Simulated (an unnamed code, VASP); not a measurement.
**Two plane-wave programs on Be**

Contents of INCAR:

```
SYSTEM = Be
PREC = Accurate
ENCUT = 600
EDIFF = 1E-7
ISMEAR = 0
SIGMA = 0.1
LREAL = .FALSE.
LASPH = .TRUE.
NELM = 60
ALGO = Fast
ISIF = 3
LWAVE = .FALSE.
LCHARG = .FALSE.
GGA = PS
IBRION = 2
NSW = 100
EDIFFG = -0.015
```

File KPOINTS:

```
Automatic mesh
0
G
  6 6 6
  0 0 0
```

Contents of POSCAR:

```
Be
1.0
   -2.5003611937      2.4904662992      2.5149806003
    2.4770098461     -2.4538428418      2.4550057953
    2.5045891956      2.4580708437     -2.4783571429
Be
8
Direct
   -0.0092436865      0.0058176463     -0.0052891643
   -0.0212855676     -0.0351225142      0.4891739476
    0.9849191026      0.4827634002     -0.0151504805
    1.0452597316      0.5451014892      0.5477004885
    0.4845278908      1.0147621014      0.9978572934
    0.5656374105      0.0456883599      0.5342606848
    0.5030411376      0.4764007372     -0.0153479480
    0.4471439810      0.4645887801      0.4667951785
```

Input for the unnamed code:

```yaml
crystal:
  lattice:
    - [-2.5003611937, 2.4904662992, 2.5149806003]
    - [2.4770098461, -2.4538428418, 2.4550057953]
    - [2.5045891956, 2.4580708437, -2.4783571429]
  atoms:
    - { symbol: Be, position: [-0.0092436865, 0.0058176463, -0.0052891643] }
    - { symbol: Be, position: [-0.0212855676, -0.0351225142, 0.4891739476] }
    - { symbol: Be, position: [0.9849191026, 0.4827634002, -0.0151504805] }
    - { symbol: Be, position: [1.0452597316, 0.5451014892, 0.5477004885] }
    - { symbol: Be, position: [0.4845278908, 1.0147621014, 0.9978572934] }
    - { symbol: Be, position: [0.5656374105, 0.0456883599, 0.5342606848] }
    - { symbol: Be, position: [0.5030411376, 0.4764007372, -0.015347948] }
    - { symbol: Be, position: [0.447143981, 0.4645887801, 0.4667951785] }
basis:
  ecutwfc: 420
kpoints:
  mp_grid: { grid: [6, 6, 6] }
hamiltonian:
  xc: pbesol
scf:
  occupations: { method: gaussian, width: 0.1 }
output:
  forces: true
  stress: true
  eigenvalues: true
relax:
  adjacent_minimum: "off"
  f_tol: 0.015
  max_steps: 120
  cell: { stress_tol: 0.15 }
```

Change from the starting cell: trigonal selenium type (P3_121, No. 152); cell x8, atoms moved at random (sigma 0.1 Å) and cell strained at random (1.5 %), then relaxed without symmetry.

Alike in both runs: task relaxation of cell and atoms; functional PBEsol; k mesh 6 × 6 × 6; occupations gaussian, width 0.1 eV; no spin polarisation.

|  | VASP | unnamed code |
| --- | --- | --- |
| version | VASP 6.6.1 | unnamed code |
| potentials or method | VASP PAW PBE potentials, release 64 (Be) | scalar-relativistic, plane waves, PAW |
| plane-wave cutoff (eV) | 600 | 420 |
| valence electrons in the cell | 16 | 16 |

|  | VASP | unnamed code | unnamed code less VASP |
| --- | --- | --- | --- |
| gap on the k mesh at the Fermi level, each at its own relaxed structure (eV) | none | none | - |
| relaxed volume (Å³/atom) | 7.86 | 7.83 | -0.034 |
| relaxed length of the cell vector where the two differ most in proportion (Å) | 4.510 | 4.503 | -0.0071 |

VASP's potentials were made for PBE, not for PBEsol. A gap of «none» marks a metal or a gap that the smearing closes.
